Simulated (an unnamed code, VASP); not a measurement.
Two plane-wave programs on MnHg

```
Mn Hg
1.0
     3.28800    0.00000    0.00000
     0.00000    3.28800    0.00000
     0.00000    0.00000    6.62600
Mn Hg
2 2
Direct
  0.50000 0.50000 0.25000
  0.50000 0.50000 0.75000
  0.00000 0.00000 0.00000
  0.00000 0.00000 0.50000
```

Alike in both runs: task single point; functional PBE; k mesh 11 × 11 × 6; occupations fermi-dirac, width 0.05 eV; non-collinear spin.

|  | VASP | unnamed code |
| --- | --- | --- |
| version | VASP 6.6.1 | unnamed code |
| potentials or method | VASP PAW PBE potentials, release 64 (Mn_pv, Hg) | PAW with the unnamed code's default frozen-core files, scalar-relativistic |
| plane-wave cutoff (eV) | 500 | 420 |
| valence electrons in the cell | 50 | 70 |

The unnamed code gave:

```
net moment per atom (μB)                                      : 1.95
size of the moment on the site where the two differ most (μB) : 3.56
```

Estimate VASP's values.

net moment per atom (μB): 1.95; size of the moment on the site where the two differ most (μB): 3.81.

Site moments also hang on the region over which each program counts them. VASP's potentials hold 50 valence electrons a cell and the unnamed code's 70, so a difference there can come from the potentials and not from the codes.

Neither program's run includes spin-orbit coupling.

Cost of the runs:

- unnamed code: 21 s of wall time on 2 threads of an AMD EPYC 9B45 (Zen 5), started by `dft run input.yaml --threads 2 --pin off --max-ram 6144MiB --backend cpu --events-out ev --progress --plain --runs-dir out`.

Each run was timed once on a shared host, so it is rough. A run may also have computed things that aren't shown. The unnamed code was a development build.
